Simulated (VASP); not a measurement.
Input of a VASP 6.6.1 run:

INCAR

```
SYSTEM = SiO2
PREC     = Accurate       ! precision mode
ENCUT    = 520            ! plane-wave cutoff, eV
EDIFF    = 1E-6           ! SCF threshold, eV
ISMEAR   = -1             ! smearing method
SIGMA    = 0.0259         ! smearing width, eV
LREAL    = Auto         
LASPH    = .True.         ! aspherical terms in the spheres
NELM     = 80             ! most SCF steps
ALGO     = Normal         ! electronic algorithm
ISIF     = 2              ! what is computed and relaxed
LWAVE    = .False.        ! write WAVECAR
LCHARG   = .True.         ! write CHGCAR
GGA      = PE             ! functional
LELF     = .True.         ! ELF
LVHAR    = .True.       
NBANDS   = 82             ! bands
```

File KPOINTS:

```
Automatic mesh
0
Gamma
  2 2 1
  0.5 0.5 0
```

File POSCAR:

```
SiO2
1.0
    6.6451950459      0.0000000000      0.0000000000
    0.0000000000      6.6451950459      0.0000000000
    0.0000000000      0.0000000000      8.2963837981
Si O
8 16
Direct
    0.4980013344      0.8774114168      0.4813435705
    0.5773755283      0.8551198213      0.9625191161
    0.8103163207      0.6518160822      0.6587849758
    0.2904957622      0.5613395806      0.6684725701
    0.8108931285      0.5724793590      0.1712502742
    0.5126337115      0.3361183509      0.9707823548
    0.2826190935      0.6492637116      0.1655130757
    0.5921037641      0.3522214147      0.4707312360
    0.7027322701      0.7656675184      0.8094091551
    0.7253489125      0.4246698525      0.6353491025
    0.7097574966      0.7984794973      0.1292670429
    0.5374718086      0.0943578022      0.9510155499
    0.7485861537      0.4193085351      1.0189640699
    0.7204802819      0.4369101253      0.3158087986
    0.3591911123      0.4485561341      0.5039869299
    0.3656329097      0.8034087733      0.6400985211
    0.3394008730      0.7533814983      0.9972350847
    0.3790588512      0.7802425609      0.3197007352
    0.3918249174      0.4253799897      0.8137955240
    0.0439409224      0.6227942102      0.2014181167
    0.5118429145      0.1198422310      0.4619920068
    0.7340699507      0.7908350265      0.5060880863
    0.3743768216      0.4043532178      0.1304561151
    0.0503368220      0.5925040534      0.6869137372
```

Potentials or basis: VASP PAW PBE potentials, release 64 (Si, O).

Run with:

```console
$ cat potpaw_PBE.64/Si/POTCAR potpaw_PBE.64/O/POTCAR > POTCAR
$ mpirun -np 1 vasp_std > vasp.out
```

Problem. What does it give for the largest force?

Solution. 2.790 eV/Å.

Problem. What does it give for the pressure?

Solution. -3.9 GPa.

Problem. What does it give for the band gap on the k mesh?

Solution. 5.55 eV.

Stress tensor (GPa, compression positive):
```
-5.87  0.55 -1.68
 0.55 -4.18 -0.98
-1.68 -0.98 -1.69
```

Caveat: the k points lie up to 0.76 Å⁻¹ apart; the atoms stand as in a frame of molecular dynamics; a shifted mesh leaves out Γ, where band edges can lie; forces of over 1 eV/Å act on the atoms, so gaps and moduli don't describe the material at rest. A k mesh can miss the band edges.

The PBE single point behind this (24 atoms in its input) took 2.1 min of wall time on one MPI rank of Intel Xeon 8259CL. The host was shared with other jobs, which can slow a run.
